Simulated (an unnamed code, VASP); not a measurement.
# Si4Ni2Ge8H in VASP and in the unnamed code

```xyz
15
Lattice="4.0134 0.0000 0.0000 -2.0067 3.4757 0.0000 0.0000 0.0000 30.8443" Properties=species:S:1:pos:R:3 pbc="T T T"
Ge    0.0000    0.0000    7.5974
Ge    2.0067    1.1586    8.3755
Ge    2.0067    1.1586   10.8211
Ge    0.0000    2.3171   11.6364
Ge    0.0000    2.3171   14.0919
Ge    4.0134    0.0000   14.9104
Ge    0.0000    0.0000   17.3705
Ge    2.0067    1.1586   18.1891
Si    2.0067    1.1586   20.5819
Si   -2.0067    3.4757   21.7627
Si    0.0000    2.3171   23.5506
Si    2.0067    1.1586   24.7435
Ni    0.0000    2.3171   21.2536
Ni   -2.0067    3.4757   24.0642
H     0.0000    0.0000    6.0440
```

Alike in both runs: functional PBEsol; k mesh 8 × 8 × 1; occupations methfessel-paxton of order 1, width 0.1 eV; no spin polarisation.

The unnamed code relaxed the structure, and its values are those at the end. VASP's run is a single point on that final structure, the one shown.

|  | VASP | unnamed code |
| --- | --- | --- |
| version | VASP 6.6.1 | unnamed code |
| potentials or method | VASP PAW PBE potentials, release 64 (Ge_d, Si, Ni, H) | scalar-relativistic, plane waves, PAW |
| plane-wave cutoff (eV) | 520 | 420 |
| valence electrons in the cell | 149 | 165 |

```csv
,VASP,unnamed code,unnamed code less VASP
gap on the k mesh at the Fermi level (eV),none,none,-
rms of the force components (eV/Å),0.007,0.002,-0.0054
```

VASP's potentials were made for PBE, not for PBEsol, and the unnamed code warns of the same on its side. A gap of «none» marks a metal or a gap that the smearing closes. With one functional, cell and mesh, what is left measures potentials, basis and numerics. VASP's potentials hold 149 valence electrons a cell and the unnamed code's 165, so a difference there can come from the potentials and not from the codes. The unnamed code's warnings: structure snapped to symmetry, vacuum density over bound.

How long it took:

|  | VASP | unnamed code |
| --- | --- | --- |
| wall time | not given | 13 s |
| run on | 1 core | 2 threads |
| processor | virtual AMD Turin | AMD EPYC 7R13 (Zen 3) |
| GPUs | none | 1 NVIDIA H100 GPU |
| launch command | `mpirun -np 1 vasp_std > vasp.out` | not recorded |

Each run was timed once on a shared host, so it is rough. The unnamed code's time covers its whole relaxation, of 5 steps. The unnamed code was a development build. These times show the scale of the cost.
